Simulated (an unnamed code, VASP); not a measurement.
# F: VASP beside the unnamed code

Contents of INCAR:

```
SYSTEM = F
ALGO = Normal
EDIFF = 1E-6
EDIFFG = -0.005
ENCUT = 600
IBRION = 2
ISIF = 3
ISMEAR = 0
LASPH = .True.
LCHARG = .False.
LREAL = .False.
LWAVE = .False.
NELM = 100
NSW = 70
PREC = Accurate
SIGMA = 0.02
```

File KPOINTS:

```
k-points
0
Gamma
  8 8 4
  0 0 0
```

POSCAR

```
F
1.0
    2.9375407162     -1.6934194167     -0.1275859897
    2.9375407162      1.6934194167     -0.1275859897
   -1.9806375287      0.0000000000      7.1113263377
F
4
Direct
    0.0779843973      0.0779843973      0.0949060498
    0.9220156027      0.9220156027      0.9050939502
    0.4995074289      0.4995074289      0.5957930447
    0.5004925711      0.5004925711      0.4042069553
```

Input for the unnamed code:

```yaml
crystal:
  lattice:
    - [2.9375407162, -1.6934194167, -0.1275859897]
    - [2.9375407162, 1.6934194167, -0.1275859897]
    - [-1.9806375287, 0.0, 7.1113263377]
  atoms:
    - { symbol: F, position: [0.0779843973, 0.0779843973, 0.0949060498] }
    - { symbol: F, position: [0.9220156027, 0.9220156027, 0.9050939502] }
    - { symbol: F, position: [0.4995074289, 0.4995074289, 0.5957930447] }
    - { symbol: F, position: [0.5004925711, 0.5004925711, 0.4042069553] }
basis:
  ecutwfc: 420
kpoints:
  mp_grid: { grid: [8, 8, 4] }
hamiltonian:
  xc: lda
scf:
  occupations: { method: gaussian, width: 0.02 }
output:
  forces: true
  stress: true
  eigenvalues: true
relax:
  adjacent_minimum: "off"
  f_tol: 0.005
  max_steps: 50
  cell: { stress_tol: 0.05 }
```

Alike in both runs: task relaxation of cell and atoms; functional LDA; k mesh 8 × 8 × 4; occupations gaussian, width 0.02 eV; no spin polarisation.

|  | VASP | unnamed code |
| --- | --- | --- |
| version | VASP 6.6.1 | unnamed code |
| potentials or method | VASP PAW LDA potentials, release 64 (F), cutoff 600 eV | scalar-relativistic, plane waves, PAW |
| valence electrons in the cell | 28 | 28 |

```tsv
	VASP	unnamed code	unnamed code less VASP
gap on the k mesh at the Fermi level, each at its own relaxed structure (eV)	2.00	2.31	+0.317
relaxed volume (Å³/atom)	11.39	11.67	+0.278
relaxed cell length with the largest relative difference (Å)	6.639	6.705	+0.0670
```

LDA's correlation is that of Perdew and Zunger in VASP and of Perdew and Wang (1992) in the unnamed code. One of these differences is far larger than is usual between the two programs; its cause wasn't traced.

Noted on VASP's run: the volume moved by over 15 %.
